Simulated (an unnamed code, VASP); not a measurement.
## One calculation of ZnO, two programs

```xyz
2
Lattice="0.0000 2.1338 2.1338 2.1338 0.0000 2.1338 2.1338 2.1338 0.0000" Properties=species:S:1:pos:R:3 pbc="T T T"
Zn    0.0000    0.0000    0.0000
O     2.1338    2.1338    2.1338
```

Alike in both runs: task single point; functional r2SCAN; dispersion D4; k mesh 8 × 8 × 8; no spin polarisation.

|  | VASP | unnamed code |
| --- | --- | --- |
| version | VASP 6.6.1 | unnamed code |
| potentials or method | VASP PAW PBE potentials, release 64 (Zn, O_h) | plane waves |
| plane-wave cutoff (eV) | 1480 | 500 |
| occupations | gaussian, width 0.01 eV | fixed |
| valence electrons in the cell | 18 | 18 |

|  | VASP | unnamed code | unnamed code less VASP |
| --- | --- | --- | --- |
| gap on the k mesh at the Fermi level (eV) | 1.55 | 1.57 | +0.016 |
| pressure (GPa) | -0.5 | -1.7 | -1.25 |

VASP's potentials were made for PBE, not for r2SCAN.

Run times:

|  | VASP | unnamed code |
| --- | --- | --- |
| wall time | not given | 0.87 s |
| run on | 1 core | 4 threads |
| processor | Intel Xeon Platinum 8488C (Sapphire Rapids) | Arm Neoverse V1 |
| launch command | `mpirun -np 1 vasp_std > vasp.out` | `dft run input.yaml --threads 4 --pin off --max-ram 3686MiB --backend cpu --events-out ev --progress --plain --runs-dir out` |

Each run was timed once on a host shared with other jobs, which can slow it. A run may also have computed things that aren't shown. The unnamed code was a development build. These times show the scale of the cost.
